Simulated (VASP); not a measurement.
LuSc2N3:

```
CELL_PARAMETERS angstrom
3.78203 0.00000 0.00000
0.00000 3.78203 0.00000
0.00000 0.00000 6.68319
ATOMIC_POSITIONS crystal
Lu 0.50000 0.50000 0.00000
Sc 0.00000 0.50000 0.50000
Sc 0.50000 0.00000 0.50000
N 0.50000 0.50000 0.66259
N 0.50000 0.50000 0.33741
N 0.00000 0.00000 0.50000
```

The cell was generated, and may not be a known phase.

```yaml
Program: VASP 6.6.1
Task: relaxation of cell and atoms
Functional: PBE
Potentials_or_basis: VASP PAW PBE potentials, release 64 (Lu, Sc_sv, N)
Cutoff: 600 eV
k_mesh: 4 × 4 × 4
Occupations: gaussian, width 0.1 eV
Spin: no spin polarisation
```

At the start: pressure 28.5 GPa; volume 15.93 Å³/atom.

How do energy, volume and symmetry change on relaxing?

Over 28 steps the energy falls by 583.4 meV/atom and the volume is 17.77 Å³/atom (+11.5 %); space group P4/mmm (No. 123, to 0.1 Å) before and after.

The path:
| step | energy change (eV) | largest force (eV/Å) | pressure (GPa) | volume (Å³) |
| --- | --- | --- | --- | --- |
| 1 | 0.0000 | 3.2795 | 28.48 | 95.59 |
| 2 | -0.8796 | 1.3707 | -13.94 | 138.40 |
| 3 | -2.5865 | 0.2402 | -3.34 | 116.11 |
| 4 | -2.5881 | 0.2874 | -2.95 | 115.63 |
| 5 | -2.5880 | 0.3295 | -2.60 | 115.22 |
| 6 | -2.6986 | 0.5454 | 0.22 | 111.03 |
| 7 | -2.6988 | 0.5932 | 0.37 | 110.84 |
| 8 | -2.7343 | 0.5461 | 0.10 | 110.67 |
| 9 | -2.7763 | 0.4957 | -0.41 | 110.19 |
| 10 | -2.9826 | 3.6162 | -2.26 | 108.90 |
| 11 | -0.4593 | 19.3021 | 12.96 | 105.01 |
| 12 | -2.9342 | 4.0042 | -1.94 | 108.59 |
| 13 | -3.1179 | 1.3741 | 0.20 | 106.98 |
| 14 | -3.1630 | 3.1012 | -1.17 | 107.64 |
| 15 | -3.1718 | 2.6875 | -0.84 | 107.44 |
| 16 | -3.1765 | 2.5702 | -0.78 | 107.42 |
| 17 | -3.1852 | 2.1866 | -0.64 | 107.35 |
| 18 | -3.1761 | 1.2671 | -0.23 | 107.22 |
| 19 | -3.1862 | 1.9778 | -0.54 | 107.32 |
| 20 | -3.1930 | 1.9540 | -0.57 | 107.32 |
| 21 | -3.2131 | 1.8843 | -0.59 | 107.31 |
| 22 | -3.2510 | 1.7461 | -0.66 | 107.28 |
| 23 | -3.3182 | 1.4815 | -0.72 | 107.23 |
| 24 | -3.4194 | 0.9880 | -0.75 | 107.12 |
| 25 | -3.5000 | 0.1319 | -0.27 | 106.83 |
| 26 | -3.5000 | 0.1016 | -0.24 | 106.82 |
| 27 | -3.5002 | 0.0714 | -0.19 | 106.77 |
| 28 | -3.5004 | 0.0205 | 0.00 | 106.63 |

Final structure:
```
Lu Sc N
1.0
     4.31680    0.00000    0.00000
     0.00000    4.31680    0.00000
     0.00000    0.00000    5.72205
Lu Sc N
1 2 3
Direct
  0.50000 0.50000 0.00000
  0.00000 0.50000 0.50000
  0.50000 0.00000 0.50000
  0.50000 0.50000 0.62583
  0.50000 0.50000 0.37417
  0.00000 0.00000 0.50000
```

Caveat: the k points lie up to 0.36 Å⁻¹ apart in the final cell, too coarse for converged energies and pressures of a metal.

The PBE cell relaxation behind this (6 atoms in its input) needed 41 min of wall time on one MPI rank of AMD EPYC 7R13 (Zen 3). The command was `mpirun -np 1 vasp_std > vasp.out`. The host was shared with other jobs.
